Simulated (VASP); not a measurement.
A run of VASP 6.6.1:

INCAR

```
SYSTEM = AcTe
  PREC = Accurate
  ENCUT = 600
  EDIFF = 1E-6
  ISMEAR = 0
  SIGMA = 0.05
  LREAL = .FALSE.
  LASPH = .TRUE.
  NELM = 100
  ALGO = Normal
  ISIF = 4
  LWAVE = .FALSE.
  LCHARG = .FALSE.
  GGA = PS
  IBRION = 2
  NSW = 60
  EDIFFG = -0.01
```

File KPOINTS:

```
regular mesh
0
G
  8 8 4
  0 0 0
```

Contents of POSCAR:

```
AcTe
1.0
    4.3497639992      0.0000000000      0.0000000000
   -2.1748819996      3.7670061238      0.0000000000
    0.0000000000      0.0000000000      8.8358229733
Ac Te
2 2
Direct
    0.0000000000      0.0000000000      0.0000000000
    0.0000000000      0.0000000000      0.5000000000
    0.3333333333      0.6666666667      0.2500000000
    0.6666666667      0.3333333333      0.7500000000
```

Potentials or basis: VASP PAW PBE potentials, release 64 (Ac, Te).

Command:

```bash
$ cat potpaw_PBE.64/Ac/POTCAR potpaw_PBE.64/Te/POTCAR > POTCAR
$ mpirun -np 1 vasp_std > vasp.out
```

Hardware: 1 thread of AMD EPYC 9R45 96-Core Processor (Zen 5), with other jobs on the host.

Q: Estimate the wall time of this run.

A: Wall time 3 min on 1 thread of AMD EPYC 9R45 96-Core Processor (Zen 5) (shared host), peak memory 0.35 GiB. Counts: scf iterations 31, k points 30, ion steps 4.
